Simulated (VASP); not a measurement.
ErH2, 3 atoms in the cell. It takes space group Fm-3m (No. 225, cubic). Conventional cell: a = 5.123 Å, b = 5.123 Å, c = 5.123 Å, α = 90.00°, β = 90.00°, γ = 90.00°. Within 2.9 Å of Er (site symmetry m-3m) lie 8 H at 2.22 Å. H (site symmetry -43m) has 4 Er at 2.22 Å and 6 H at 2.56 Å within 2.9 Å. 

| Item | Value |
| --- | --- |
| Program | VASP 6.6.1 |
| Task | single point |
| Functional | PBEsol |
| Potentials or basis | VASP PAW PBE potentials, release 64 (Er, H) |
| Cutoff | 600 eV |
| k mesh | 7 × 7 × 7 |
| Occupations | methfessel-paxton, width 0.1 eV |
| Spin | collinear spin, ferromagnetic start |
| Starting moments | [3.0, 0.0, 0.0] μB |
| Dipole correction | no |
| Further INCAR settings | ALGO = Normal; EDIFF = 1e-06; NBANDS = 23 |

Potentials or basis: VASP PAW PBE potentials, release 64 (Er, H).

Run with:

```sh
$ cat potpaw_PBE.64/Er/POTCAR potpaw_PBE.64/H/POTCAR > POTCAR
$ mpirun -np 1 vasp_std > vasp.out
```

Hardware: 1 thread of Intel Xeon 8481C (shared host).

**Question.** Estimate the wall time of this run.

**Answer.** Wall time 7.8 min on 1 thread of Intel Xeon 8481C (shared host), peak memory 0.22 GiB. Counts: scf iterations 47, k points 20.
